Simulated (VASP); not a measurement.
Al2O3, 5 atoms in the cell. It takes space group R3m (No. 160, trigonal). The conventional cell has a = 3.002 Å, b = 3.002 Å, c = 17.300 Å, α = 90.00°, β = 90.00°, γ = 120.00°. Within 2.6 Å of Al (site symmetry 3m) lie 6 O at 1.96 to 1.98 Å. Within 2.3 Å of Al (site symmetry 3m) lie 5 O at 1.73 to 1.96 Å. O (site symmetry 3m) has 3 Al at 1.73 Å within 2.3 Å. Within 2.7 Å of O (site symmetry 3m) lie 4 Al at 1.92 to 1.98 Å and 6 O at 2.56 to 2.61 Å. O (site symmetry 3m) has 4 Al at 1.96 Å and 6 O at 2.56 to 2.60 Å within 2.6 Å. 

* Program: VASP 6.6.1
* Task: single point
* Functional: PBE
* Potentials or basis: VASP PAW PBE potentials, release 64 (Al, O)
* Cutoff: 600 eV
* k mesh: 5 × 5 × 5
* Occupations: gaussian, width 0.1 eV
* Spin: no spin polarisation
* Dipole correction: no
* Further INCAR settings: ALGO = Normal; EDIFF = 1e-06; NBANDS = 20

Potentials or basis: VASP PAW PBE potentials, release 64 (Al, O).

The run is started by

```bash
$ cat potpaw_PBE.64/Al/POTCAR potpaw_PBE.64/O/POTCAR > POTCAR
$ mpirun -np 1 vasp_std > vasp.out
```

Hardware: 1 thread of Intel(R) Xeon(R) Platinum 8375C CPU @ 2.90GHz (Ice Lake), on a shared host.

How long does it take, and how much memory?

Wall time 75 s on 1 thread of Intel(R) Xeon(R) Platinum 8375C CPU @ 2.90GHz (Ice Lake), on a shared host, peak memory 0.28 GiB. Counts: scf iterations 13, k points 19.
